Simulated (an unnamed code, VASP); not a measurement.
**ZnSn2N2 in VASP and in the unnamed code**

```
CELL_PARAMETERS angstrom
-2.96304 1.71233 -0.03509
2.98705 5.17789 0.03609
-0.83490 1.71678 -9.53142
ATOMIC_POSITIONS crystal
Zn 0.99949 0.00006 0.00037
Zn 0.50084 0.50017 0.99965
Sn 0.34541 0.11727 0.30615
Sn 0.84522 0.61675 0.30590
Sn 0.15518 0.38265 0.69374
Sn 0.65385 0.88323 0.69422
N 0.40069 0.46861 0.19267
N 0.90117 0.96855 0.19331
N 0.09813 0.03132 0.80742
N 0.60002 0.53139 0.80659
```

Change from the starting cell: cell x2, atoms moved at random (sigma 0.15 Å) and cell strained at random (1.5 %), then relaxed without symmetry.

Alike in both runs: functional PBE; k mesh 4 × 2 × 2; occupations gaussian, width 0.1 eV; no spin polarisation.

The unnamed code relaxed the structure, and its values are those at the end. VASP's run is a single point on that final structure, the one shown.

```csv
,VASP,unnamed code
version,VASP 6.6.1,unnamed code
potentials or method,"VASP PAW PBE potentials, release 64 (Zn, Sn_d, N)","scalar-relativistic, plane waves, PAW"
plane-wave cutoff (eV),600,420
valence electrons in the cell,100,100
```

```csv
,VASP,unnamed code,unnamed code less VASP
gap on the k mesh at the Fermi level (eV),0.70,0.72,+0.014
least direct gap on the mesh (eV),1.13,1.15,+0.014
pressure (GPa),0.3,0.0,-0.21
rms of the force components (eV/Å),0.038,0.007,-0.0310
```

The k mesh is coarse, so the values compare programs but aren't converged.

How long it took:

- unnamed code: 34 s of wall time on 1 thread of an Intel Xeon 6975P-C (Granite Rapids), started by `dft run input.yaml --threads 1 --pin off --max-ram 2560MiB --backend cpu --events-out ev --progress --plain --runs-dir out`.

Each time is that of a single run on a host shared with other jobs, which can slow it. The unnamed code's time covers its whole relaxation, of 6 steps. The unnamed code was a development build. These times show the scale of the cost.
